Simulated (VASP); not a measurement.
Ga2BAs3:

```xyz
6
Lattice="5.2693 0.0000 0.0000 0.0000 5.2693 0.0000 0.0000 0.0000 4.0897" Properties=species:S:1:pos:R:3 pbc="T T T"
Ga    0.0000    0.0000    0.0000
Ga    0.0000    0.0000    2.0448
B     2.6347    2.6347    2.0448
As    0.0000    2.6347    2.0448
As    2.6347    0.0000    2.0448
As    2.6347    2.6347    0.0000
```

The cell was generated, and may not be a known phase.

| Quantity | Value |
| --- | --- |
| Program | VASP 6.6.1 |
| Task | relaxation of cell and atoms |
| Functional | PBE |
| Potentials or basis | VASP PAW PBE potentials, release 64 (Ga_d, B, As) |
| Cutoff | 500 eV |
| k mesh | 3 × 3 × 4 |
| Occupations | gaussian, width 0.2 eV |
| Spin | no spin polarisation |

At the start: pressure 8.3 GPa; volume 18.93 Å³/atom.

Question: How do energy, volume and symmetry change on relaxing?

Answer: Over 5 steps the energy falls by 278.8 meV/atom and the volume is 19.22 Å³/atom (+1.5 %); space group P4/mmm (No. 123, to 0.1 Å) before and after.

Step by step:
```tsv
step	energy change (eV)	largest force (eV/Å)	pressure (GPa)	volume (Å³)
1	0.0000	0.0000	8.34	113.55
2	-1.4029	0.0000	-5.79	128.70
3	-1.4918	0.0000	-3.99	124.74
4	-1.6671	0.0000	-0.80	116.85
5	-1.6729	0.0000	0.02	115.31
```

Final structure:
```
Ga B As
1.0
     4.96331    0.00000    0.00000
     0.00000    4.96331    0.00000
     0.00000    0.00000    4.68068
Ga B As
2 1 3
Direct
  0.00000 0.00000 0.00000
  0.00000 0.00000 0.50000
  0.50000 0.50000 0.50000
  0.00000 0.50000 0.50000
  0.50000 0.00000 0.50000
  0.50000 0.50000 0.00000
```

Caveat: the k points lie up to 0.42 Å⁻¹ apart in the final cell, too coarse for converged energies and pressures of a metal.

Timing: the PBE cell relaxation behind this (6 atoms in its input) took 1.7 min of wall time on one MPI rank of Intel Xeon 8481C. Launch command: `mpirun -np 1 vasp_std > vasp.out`. The host was shared with other jobs, which can slow a run.
